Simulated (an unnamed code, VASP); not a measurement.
TiAs in VASP and in the unnamed code

INCAR

```
SYSTEM = TiAs
ALGO = Normal
EDIFF = 1E-6
ENCUT = 500
GGA = RP
GGA_COMPAT = .False.
ISIF = 2
ISMEAR = -1
LASPH = .True.
LCHARG = .False.
LREAL = .False.
LWAVE = .False.
NBANDS = 16
NELM = 120
PREC = Accurate
SIGMA = 0.05
```

File KPOINTS:

```
k-points
0
Gamma
  8 8 9
  0 0 0
```

The input POSCAR:

```
TiAs
1.0
    3.5863300000      0.0000000000      0.0000000000
    0.0000000000      3.5863300000      0.0000000000
    0.0000000000      0.0000000000      2.8093200000
Ti As
1 1
Direct
    0.0000000000      0.0000000000      0.0000000000
    0.5000000000      0.5000000000      0.0000000000
```

Contents of input.yaml:

```yaml
crystal:
  lattice:
    - [3.58633, 0.0, 0.0]
    - [0.0, 3.58633, 0.0]
    - [0.0, 0.0, 2.80932]
  atoms:
    - { symbol: Ti, position: [0.0, 0.0, 0.0] }
    - { symbol: As, position: [0.5, 0.5, 0.0] }
hamiltonian:
  xc: rpbe
  pseudopotentials: { kind: paw }
kpoints:
  mp_grid: { grid: [8, 8, 9] }
  band_path:
    path:
      - [[0.0, 0.0, 0.0], [0.0, 0.5, 0.0], [0.5, 0.5, 0.0], [0.0, 0.0, 0.0], [0.0, 0.0, 0.5], [0.0, 0.5, 0.5], [0.5, 0.5, 0.5], [0.0, 0.0, 0.5]]
      - [[0.0, 0.5, 0.0], [0.0, 0.5, 0.5]]
      - [[0.5, 0.5, 0.0], [0.5, 0.5, 0.5]]
    npoints: 14
scf:
  occupations: { method: fermi_dirac, width: 0.05 }
  n_extra_bands: 6
output:
  forces: true
  stress: true
  eigenvalues: true
  fatbands: false
```

Alike in both runs: functional RPBE; k mesh 8 × 8 × 9; occupations fermi-dirac, width 0.05 eV; no spin polarisation.

```csv
,VASP,unnamed code
version,VASP 6.6.1,unnamed code
potentials or method,"VASP PAW PBE potentials, release 64 (Ti_sv, As)",unnamed-code PAW
plane-wave cutoff (eV),500,420
valence electrons in the cell,17,27
task,single point,band structure
```

```tsv
	VASP	unnamed code	unnamed code less VASP
gap on the k mesh at the Fermi level (eV)	none	none	-
pressure (GPa)	7.7	7.6	-0.08
traceless stress, the component that is largest in VASP (GPa)	1.07	1.13	+0.060
```

VASP's potentials were made for PBE, not for RPBE. A gap of «none» marks a metal or a gap that the smearing closes. The functional is the same, so the differences come from potentials, cutoffs and numerics. VASP's potentials hold 17 valence electrons a cell and the unnamed code's 27, so a difference there can come from the potentials and not from the codes.

Run times:

|  | VASP | unnamed code |
| --- | --- | --- |
| wall time | not given | 2 s |
| run on | 1 core | 2 threads |
| processor | Intel Xeon 8481C | Arm Neoverse V2 |
| launch command | `mpirun -np 1 vasp_std > vasp.out` | `dft run input.yaml --threads 2 --pin off --max-ram 5632MiB --backend cpu --events-out ev --progress --plain --runs-dir out` |

Each run was timed once on a shared host, so it is rough. A time includes anything else that the run computed. The unnamed code was a development build.
